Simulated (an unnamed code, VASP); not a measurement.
# C: VASP beside the unnamed code

```
C
1.0
     1.23933    0.71553    3.31082
    -1.23933    0.71553    3.31082
     0.00000   -1.43106    3.31082
C
2
Direct
  0.15031 0.18286 0.16658
  0.84969 0.81714 0.83342
```

Change from the starting cell: mode 5 frozen in at -0.040 Å, equal normal strain along x, y and z +0.0083.

Alike in both runs: task single point; functional PBEsol; dispersion D3(BJ); k mesh 15 × 15 × 15; occupations gaussian, width 0.05 eV; no spin polarisation.

```csv
,VASP,unnamed code
version,VASP 6.6.1,unnamed code
potentials or method,"VASP PAW PBE potentials, release 64 (C)","scalar-relativistic, plane waves, PAW"
plane-wave cutoff (eV),520,520
valence electrons in the cell,8,8
```

|  | VASP | unnamed code | unnamed code less VASP |
| --- | --- | --- | --- |
| gap on the k mesh at the Fermi level (eV) | 0.16 | 0.16 | +0.001 |
| least direct gap on the mesh (eV) | 0.24 | 0.24 | 0.000 |
| pressure (GPa) | -3.6 | -4.2 | -0.61 |
| traceless stress, the component that is largest in VASP (GPa) | -8.10 | -7.89 | +0.209 |
| rms of the force components (eV/Å) | 2.428 | 2.419 | -0.0083 |

VASP's potentials were made for PBE, not for PBEsol. Atom by atom the forces differ by 0.008 eV/Å (rms over components).

Run times:

- unnamed code: 22 s of wall time on 1 thread of an AMD EPYC 7R43 (Zen 3), started by `dft run input.yaml --threads 1 --pin off --max-ram 2048MiB --backend cpu --events-out ev --progress --plain --runs-dir out`.

Each run was timed once on a host shared with other jobs, which can slow it. A run may also have computed things that aren't shown. The unnamed code was a development build.
